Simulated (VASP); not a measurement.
Runs of VASP 6.6.1 on AlRu. The structure is that of space group Pm-3m (No. 221), or close to it. The cells are those of the table. 

```csv
task,cell,k mesh,cutoff (eV),smearing,gap on the mesh (eV),pressure (GPa),relaxed volume (Å³/atom)
relaxation of cell and atoms,"relaxed from a = 2.954 Å, 2 atoms",14 × 14 × 14,600,fermi-dirac 0.15 eV,none,0.0,12.94
relaxation of cell and atoms,"relaxed from a = 2.982 Å, 2 atoms",14 × 14 × 14,600,gaussian 0.1 eV,none,0.0,12.92
single point,"a = 2.956 Å, 2 atoms",14 × 14 × 14,520,fermi-dirac 0.15 eV,none,0.6,-
single point,"a = 2.982 Å, 2 atoms",6 × 6 × 6,520,gaussian 0.1 eV,none,(a),-
single point,"a = 2.954 Å, 2 atoms",14 × 14 × 14,520,gaussian 0.1 eV,none,0.6,-
```

Alike in all rows: level LDA; potentials or basis VASP PAW LDA potentials, release 64 (Al, Ru_pv); no spin polarisation.

Question: Fill in the values left out.

Answer: (a) -5.9.

Caveats: the cell stands under tension (at least some runs).

A k mesh can miss the band edges, and the runs leave out spin-orbit coupling on Ru.

A gap of «none» marks levels without a gap at the run's occupations.

Wall time of the runs with 2 atoms in the input: LDA single point (3 runs), 2.6 to 12 s each; LDA cell relaxation (2 runs), 21 to 40 s each. They ran on one MPI rank of Intel Xeon 6975P-C (Granite Rapids). Launch command: `mpirun -np 1 vasp_std > vasp.out`. This isn't a like-for-like benchmark. The hosts were shared, so the times are rough.
